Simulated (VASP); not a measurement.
# Ti3N in VASP: relaxation of the atoms with PBE

Aim: the relaxation of the atoms of Ti3N with PBE.

Program: VASP 6.6.1. These are calculated values, not measurements. Logs are shortened: lines on timing, memory, paths and dates and some standing lists are left out, and cuts for length are marked.

**1. The cell of the first run**

The cell holds a slab with vacuum, 4 atoms: a = 2.908 Å, b = 2.908 Å, c = 19.306 Å, α = 90.00°, β = 90.00°, γ = 90.00°.

**2. Relaxation of the atoms, PBE**

INCAR reads:

```
SYSTEM = Ti3N
PREC = Accurate
ENCUT = 520
EDIFF = 1E-7
ISMEAR = 0
SIGMA = 0.1
LREAL = .FALSE.
LASPH = .TRUE.
NELM = 120
ALGO = Normal
ISIF = 2
LWAVE = .FALSE.
LCHARG = .FALSE.
LDIPOL = .TRUE.
IDIPOL = 3
DIPOL = 0.5 0.5 0.360
GGA = PE
IBRION = 2
NSW = 36
EDIFFG = -0.025
GGA_COMPAT = .FALSE.
NELMIN = 4
NELMDL = -8
```

KPOINTS reads:

```
regular mesh
0
G
  9 9 1
  0 0 0
```

POSCAR reads:

```
Ti3N
1.0
    2.9075446938      0.0000000000      0.0000000000
    0.0000000000      2.9075446938      0.0000000000
    0.0000000000      0.0000000000     19.3059826608
Ti N
3 1
Selective dynamics
Direct
    0.5000000000      0.5000000000      0.2071896609  F F F
    0.0000000000      0.0000000000      0.3057583584  F F F
    0.5000000000      0.5000000000      0.4043297250  F F F
    0.5000000000      0.5000000000      0.5244997283  F F T
```

Potentials or basis: VASP PAW PBE potentials, release 64 (Ti_sv, N).

On the command line:

```
$ cat potpaw_PBE.64/Ti_sv/POTCAR potpaw_PBE.64/N/POTCAR > POTCAR
$ mpirun -np 1 vasp_std > vasp.out
```

OUTCAR:

```text
SYSTEM = Ti3N
   PREC = Accurate
   ENCUT = 520
   EDIFF = 1E-7
   ISMEAR = 0
   LREAL = .FALSE.
   LASPH = .TRUE.
   NELM = 120
   ISIF = 2
   GGA = PE
   IBRION = 2
   NSW = 36
   EDIFFG = -0.025
   NELMIN = 4
   NELMDL = -8

 ion  position               nearest neighbor table
   1  0.500  0.500  0.207-   2 2.80   2 2.80   2 2.80   2 2.80
   2  0.000  0.000  0.306-   1 2.80   1 2.80   1 2.80   1 2.80   3 2.80   3 2.80   3 2.80   3 2.80

   3  0.500  0.500  0.404-   4 2.32   2 2.80   2 2.80   2 2.80   2 2.80
   4  0.500  0.500  0.524-   3 2.32

  LATTYP: Found a simple tetragonal cell.
 ALAT       =     2.9075446938
 C/A-ratio  =     6.6399607552

  Lattice vectors:

 A1 = (   2.9075446938,   0.0000000000,   0.0000000000)
 A2 = (   0.0000000000,   2.9075446938,   0.0000000000)
 A3 = (   0.0000000000,   0.0000000000,  19.3059826608)

Analysis of symmetry for initial positions (statically):
=====================================================================
 Subroutine PRICEL returns:
 Original cell was already a primitive cell.

 Routine SETGRP: Setting up the symmetry group for a
 simple tetragonal supercell.

 Subroutine GETGRP returns: Found  8 space group operations
 (whereof  8 operations were pure point group operations)
 out of a pool of 16 trial point group operations.

The static configuration has the point symmetry C_4v.

Analysis of symmetry for dynamics (positions and initial velocities):
=====================================================================
 Subroutine PRICEL returns:
 Original cell was already a primitive cell.

 Routine SETGRP: Setting up the symmetry group for a
 simple tetragonal supercell.

 Subroutine GETGRP returns: Found  8 space group operations
 (whereof  8 operations were pure point group operations)
 out of a pool of 16 trial point group operations.

The dynamic configuration has the point symmetry C_4v.

Analysis of constrained symmetry for selective dynamics:
=====================================================================
 Subroutine PRICEL returns:
 Original cell was already a primitive cell.

 Routine SETGRP: Setting up the symmetry group for a
 simple tetragonal supercell.

 Subroutine GETGRP returns: Found  8 space group operations
 (whereof  8 operations were pure point group operations)
 out of a pool of 16 trial point group operations.

The constrained configuration has the point symmetry C_4v.

 Subroutine INISYM returns: Found  8 space group operations
 (whereof  8 operations are pure point group operations),
 and found     1 'primitive' translations

----------------------------------------------------------------------------------------

                                     Primitive cell

  volume of cell :     163.2092

  direct lattice vectors                    reciprocal lattice vectors
     2.907544694  0.000000000  0.000000000     0.343932804  0.000000000  0.000000000
     0.000000000  2.907544694  0.000000000     0.000000000  0.343932804  0.000000000
     0.000000000  0.000000000 19.305982661     0.000000000  0.000000000  0.051797415

  length of vectors
     2.907544694  2.907544694 19.305982661     0.343932804  0.343932804  0.051797415

  position of ions in fractional coordinates (direct lattice)
     0.500000000  0.500000000  0.207189661
     0.000000000  0.000000000  0.305758358
     0.500000000  0.500000000  0.404329725
     0.500000000  0.500000000  0.524499728

  ion indices of the primitive-cell ions
   primitive index   ion index
                 1           1
                 2           2
                 3           3
                 4           4

----------------------------------------------------------------------------------------

 KPOINTS: regular mesh

Automatic generation of k-mesh.
 Grid dimensions read from file:
 generate k-points for:    9    9    1

 Generating k-lattice:

  Cartesian coordinates                     Fractional coordinates (reciprocal lattice)
     0.038214756  0.000000000  0.000000000     0.111111111  0.000000000  0.000000000
     0.000000000  0.038214756  0.000000000     0.000000000  0.111111111  0.000000000
     0.000000000  0.000000000  0.051797415     0.000000000  0.000000000  1.000000000

  Length of vectors
     0.038214756  0.038214756  0.051797415

  Shift w.r.t. Gamma in fractional coordinates (k-lattice)
     0.000000000  0.000000000  0.000000000

 Subroutine IBZKPT returns following result:
 ===========================================

 Found     15 irreducible k-points:

 Following reciprocal coordinates:
            Coordinates               Weight
  0.000000  0.000000  0.000000      1.000000
  0.111111  0.000000  0.000000      4.000000
  0.222222  0.000000  0.000000      4.000000
  0.333333  0.000000  0.000000      4.000000
  0.444444  0.000000  0.000000      4.000000
  0.111111  0.111111  0.000000      4.000000
  0.222222  0.111111  0.000000      8.000000
  0.333333  0.111111  0.000000      8.000000
  0.444444  0.111111  0.000000      8.000000
  0.222222  0.222222  0.000000      4.000000
  0.333333  0.222222  0.000000      8.000000
  0.444444  0.222222  0.000000      8.000000
  0.333333  0.333333  0.000000      4.000000
  0.444444  0.333333  0.000000      8.000000
  0.444444  0.444444  0.000000      4.000000
   k-points           NKPTS =     15   k-points in BZ     NKDIM =     15   number of bands    NBANDS=     24
   number of dos      NEDOS =    301   number of ions     NIONS =      4
   total plane-waves  NPLWV =  82944
   dimension x,y,z NGX =    24 NGY =   24 NGZ =  144
   dimension x,y,z NGXF=    48 NGYF=   48 NGZF=  288
   ions per type =               3   1
   NGX,Y,Z   is equivalent  to a cutoff of  13.72, 13.72, 12.40 a.u.
   NGXF,Y,Z  is equivalent  to a cutoff of  27.45, 27.45, 24.80 a.u.
 SYSTEM =  Ti3N
   PREC   = accura    normal or accurate (medium, high low for compatibility)
   ISTART =      0    job   : 0-new  1-cont  2-samecut
   ICHARG =      2    charge: 1-file 2-atom 10-const
   ISPIN  =      1    spin polarized calculation?
   LNONCOLLINEAR =      F non collinear calculations
   LSORBIT =      F    spin-orbit coupling
   LASPH  =      T    aspherical Exc in radial PAW
   ENCUT  =  520.0 eV  38.22 Ry    6.18 a.u.   5.41  5.41 35.90*2*pi/ulx,y,z
   NELM   =    120;   NELMIN=  4; NELMDL= -8     # of ELM steps
   EDIFF  = 0.1E-06   stopping-criterion for ELM
   LREAL  =      F    real-space projection
   EDIFFG = -.3E-01   stopping-criterion for IOM
   NSW    =     36    number of steps for IOM
   IBRION =      2    ionic relax: 0-MD 1-quasi-New 2-CG
   NFREE  =      1    steps in history (QN), initial steepest desc. (CG)
   ISIF   =      2    stress and relaxation
   ISYM   =      2    0-nonsym 1-usesym 2-fastsym
   POTIM  = 0.5000    time-step for ionic-motion
   TEBEG  =    0.0;   TEEND  =   0.0 temperature during run
   PSTRESS=    0.0 pullay stress
   NELECT =      41.0000    total number of electrons
   NUPDOWN=      -1.0000    fix difference up-down
   EMIN   =  10.00;   EMAX   =-10.00  energy-range for DOS
   EFERMI =   0.00;   METHOD = LEGACY
   ISMEAR =     0;   SIGMA  =   0.10  broadening in eV -4-tet -1-fermi 0-gaus
   EFERMI_NEDOS =   21; number of points for ismear=-14 and -15
   IALGO  =     38    algorithm
   IMIX   =      4    mixing-type and parameters
     AMIX     =   0.40;   BMIX     =  1.00
     AMIX_MAG =   1.60;   BMIX_MAG =  1.00
  volume/ion in A,a.u.               =      40.80       275.35
  Fermi-wavevector in a.u.,A,eV,Ry     =   1.032970  1.952031 14.517795  1.067028
  Thomas-Fermi vector in A             =   2.167194
   LORBIT       =      0    0 simple, 1 ext, 2 COOP (PROOUT), +10 PAW based schemes
   GGA     = PE    functional components
   LHFCALC =     F    Hartree Fock is set to
   AEXX    =    0.0000 exact exchange contribution
   IVDW    =     0    specifies the selected vdW correction
   LEPSILON=     F    determine dielectric tensor
   LRPA    =     F    only Hartree local field effects (RPA)
 conjugate gradient relaxation of ions
 non-spin polarized calculation
 Gauss-broadening in eV      SIGMA  =   0.10
  energy-cutoff  :      520.00
  volume of cell :      163.21
 maximum number of plane-waves:      4439
 NGX is ok and might be reduce to    24
   NGX = 11   NGY = 11   NGZ = 71

 dipolmoment           0.000000      0.000000     -0.010142 electrons x Angstroem

--------------------------------------- Ionic step        1  -------------------------------------------

 number of electron      41.0000013 magnetization

 Free energy of the ion-electron system (eV)
  ---------------------------------------------------
  ext. energy  EPLUGINS =         0.00000000
  ---------------------------------------------------
  free energy    TOTEN  =       -26.02347531 eV

  energy without entropy =      -25.96897587  energy(sigma->0) =      -25.99622559

------------------------ aborting loop because EDIFF is reached ----------------------------------------

  FORCE on cell =-STRESS in cart. coord.  units (eV):
  Direction    XX          YY          ZZ          XY          YZ          ZX
  --------------------------------------------------------------------------------------
  -------------------------------------------------------------------------------------
  Total       -2.1300253     -2.1300253     -5.5364084      0.0000000     -0.0000000      0.0000000
  in kB      -20.9098367    -20.9098367    -54.3493046      0.0000000     -0.0000000      0.0000000
  external PRESSURE =     -32.0563260 kB  Pullay stress =       0.0000000 kB
[... 175 lines left out ...]
  energy  without entropy=      -27.3840153432  energy(sigma->0) =      -27.40274515

--------------------------------------- Ionic step        6  -------------------------------------------

 number of electron      41.0000015 magnetization

 dipolmoment           0.000000      0.000000      0.225003 electrons x Angstroem

 Free energy of the ion-electron system (eV)
  ---------------------------------------------------
  ext. energy  EPLUGINS =         0.00000000
  ---------------------------------------------------
  free energy    TOTEN  =       -27.42156825 eV

  energy without entropy =      -27.38424339  energy(sigma->0) =      -27.40290582

 E-fermi :  -1.2661     XC(G=0):  -5.1737

 val. band max:       -1.2701815191   @ k =   0.3333   0.0000   0.0000
 cond. band min:      -1.2580847086   @ k =   0.0000   0.0000   0.0000
 fundamental gap:      0.0120968105
 Fermi energy:        -1.2660713102

 k-point     1 :       0.0000    0.0000    0.0000
  band No.  band energies     occupation
      1     -58.1328      2.00000
      2     -57.6676      2.00000
      3     -57.0480      2.00000
      4     -34.5537      2.00000
      5     -34.1532      2.00000
      6     -34.1532      2.00000
[... 394 lines left out ...]
     23      -0.7363      0.00000
     24       1.0662      0.00000

------------------------ aborting loop because EDIFF is reached ----------------------------------------

 vacuum level on the upper side and lower side of the slab       (xc-potential included)         2.183        -2.574

  FORCE on cell =-STRESS in cart. coord.  units (eV):
  Direction    XX          YY          ZZ          XY          YZ          ZX
  --------------------------------------------------------------------------------------
  -------------------------------------------------------------------------------------
  Total        0.0492239      0.0492239      3.1412293      0.0000000      0.0000000      0.0000000
  in kB        0.4832165      0.4832165     30.8365311      0.0000000      0.0000000      0.0000000
  external PRESSURE =      10.6009880 kB  Pullay stress =       0.0000000 kB

 VOLUME and BASIS-vectors are now :
 -----------------------------------------------------------------------------
  energy-cutoff  :      520.00
  volume of cell :      163.21
      direct lattice vectors                 reciprocal lattice vectors
     2.907544694  0.000000000  0.000000000     0.343932804  0.000000000  0.000000000
     0.000000000  2.907544694  0.000000000     0.000000000  0.343932804  0.000000000
     0.000000000  0.000000000 19.305982661     0.000000000  0.000000000  0.051797415
[... 10 lines left out ...]
  FREE ENERGIE OF THE ION-ELECTRON SYSTEM (eV)
  ---------------------------------------------------
  free  energy   TOTEN  =       -27.4215682459 eV

  energy  without entropy=      -27.3842433877  energy(sigma->0) =      -27.40290582

 reached required accuracy - stopping structural energy minimisation

 vacuum level on the upper side and lower side of the slab         7.162         2.268
```

It took 11 min on 1 thread of Intel Xeon Platinum 8259CL at 2.50GHz (Skylake/Cascade Lake), shared host; peak memory 0.3 GiB.

Results:

```yaml
Free_energy: -27.4216 eV
Energy_gained_by_relaxing: 349.5 meV/atom
Ionic_steps: 6
Band_gap_on_the_k_mesh: zero (an odd number of electrons rules out a gap without spin polarisation)
```

Step by step:
```
step  energy change (eV)  largest force on free atoms (eV/Å)  pressure (GPa)
   1              0.0000                              2.9775           -3.21
   2             -0.4419                              3.1542           -2.76
   3             -1.3980                              0.0405            1.02
   4             -1.3974                              0.1595            1.20
   5             -1.3980                              0.0567            1.01
   6             -1.3981                              0.0005            1.06
```

Final structure:
```cif
data_structure
_symmetry_space_group_name_H-M 'P 1'
_symmetry_Int_Tables_number 1
_cell_length_a 2.9075
_cell_length_b 2.9075
_cell_length_c 19.3060
_cell_angle_alpha 90.000
_cell_angle_beta 90.000
_cell_angle_gamma 90.000
_cell_volume 163.21
loop_
_atom_site_label
_atom_site_type_symbol
_atom_site_fract_x
_atom_site_fract_y
_atom_site_fract_z
_atom_site_occupancy
Ti1 Ti 0.50000 0.50000 0.20719 1
Ti2 Ti 0.00000 0.00000 0.30576 1
Ti3 Ti 0.50000 0.50000 0.40433 1
N1 N 0.50000 0.50000 0.49462 1
```
